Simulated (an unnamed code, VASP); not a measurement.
Two plane-wave programs on AlGa3N4

```
Al Ga N
1.0
     4.60150    0.14167    0.14167
     0.14167    4.60150    0.14167
     0.14167    0.14167    4.60150
Al Ga N
1 3 4
Direct
  0.00000 0.00000 0.00000
  0.50000 0.50000 0.00000
  0.50000 0.00000 0.50000
  0.00000 0.50000 0.50000
  0.75481 0.75481 0.24519
  0.75481 0.24519 0.75481
  0.24519 0.75481 0.75481
  0.24519 0.24519 0.24519
```

Alike in both runs: task single point; functional LDA; k mesh 6 × 6 × 6; occupations gaussian, width 0.05 eV; no spin polarisation.

|  | VASP | unnamed code |
| --- | --- | --- |
| version | VASP 6.6.1 | unnamed code |
| potentials or method | VASP PAW LDA potentials, release 64 (Al, Ga_d, N), cutoff 520 eV | scalar-relativistic, plane waves, PAW |
| valence electrons in the cell | 62 | 62 |

VASP gave:

```
gap on the k mesh at the Fermi level (eV)                     : 1.45
least direct gap on the mesh (eV)                             : 1.45
pressure (GPa)                                                : -15.7
traceless stress, the component that is largest in VASP (GPa) : -8.46
rms of the force components (eV/Å)                            : 0.077
```

Question: What did the unnamed code give for the same quantities?

Answer: gap on the k mesh at the Fermi level (eV): 1.45; least direct gap on the mesh (eV): 1.45; pressure (GPa): -16.4; traceless stress, the component that is largest in VASP (GPa): -8.32; rms of the force components (eV/Å): 0.060.

LDA's correlation is that of Perdew and Zunger in VASP and of Perdew and Wang (1992) in the unnamed code. Atom by atom the forces differ by 0.019 eV/Å (rms over components).

How long it took:

|  | VASP | unnamed code |
| --- | --- | --- |
| wall time | not given | 8.2 s |
| run on | 1 core | 2 threads |
| processor | Intel Xeon 6975P-C (Granite Rapids) | Arm Neoverse V2 |
| launch command | `mpirun -np 1 vasp_std > vasp.out` | `dft run input.yaml --threads 2 --pin off --max-ram 4096MiB --backend cpu --events-out ev --progress --plain --runs-dir out` |

Each run was timed once on a shared host, so it is rough. A run may also have computed things that aren't shown. The unnamed code was a development build. These times show the scale of the cost.
